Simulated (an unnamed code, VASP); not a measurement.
# One calculation of Si, two programs

```
Si
1.0
     4.55214   -2.43471    0.00000
     4.55214    2.43471    0.00000
     0.00000    0.00000    5.46084
Si
8
Direct
  0.50000 0.50000 0.77051
  0.50000 0.50000 0.22949
  0.00000 0.00000 0.27051
  0.00000 0.00000 0.72949
  0.72622 0.72622 0.50000
  0.22622 0.22622 0.00000
  0.27378 0.27378 0.50000
  0.77378 0.77378 0.00000
```

Change from the starting cell: strain +0.000 along x and y, +0.025 along z, atoms carried along.

Alike in both runs: task single point; functional LDA; k mesh 10 × 10 × 8; occupations gaussian, width 0.15 eV; no spin polarisation.

```csv
,VASP,unnamed code
version,VASP 6.6.1,unnamed code
potentials or method,"VASP PAW LDA potentials, release 64 (Si)","scalar-relativistic, plane waves, PAW"
plane-wave cutoff (eV),520,420
valence electrons in the cell,32,32
```

```csv
,VASP,unnamed code,unnamed code less VASP
gap on the k mesh at the Fermi level (eV),none,none,-
pressure (GPa),-2.6,-2.7,-0.07
"traceless stress, the component that is largest in VASP (GPa)",-2.18,-2.17,+0.012
rms of the force components (eV/Å),0.036,0.036,-0.0006
```

LDA's correlation is that of Perdew and Zunger in VASP and of Perdew and Wang (1992) in the unnamed code. Atom by atom the forces differ by 0.001 eV/Å (rms over components). A gap of «none» marks a metal or a gap that the smearing closes.

Time and hardware:

|  | VASP | unnamed code |
| --- | --- | --- |
| wall time | not given | 12 s |
| run on | 1 core | 2 threads |
| processor | AMD EPYC 7R13 (Zen 3) | virtual AMD Turin (Zen 5) |
| launch command | `mpirun -np 1 vasp_std > vasp.out` | `dft run input.yaml --threads 2 --pin off --max-ram 5120MiB --backend cpu --events-out ev --progress --plain --runs-dir out` |

Each time is that of a single run on a host shared with other jobs, which can slow it. A time includes anything else that the run computed. The unnamed code was a development build.
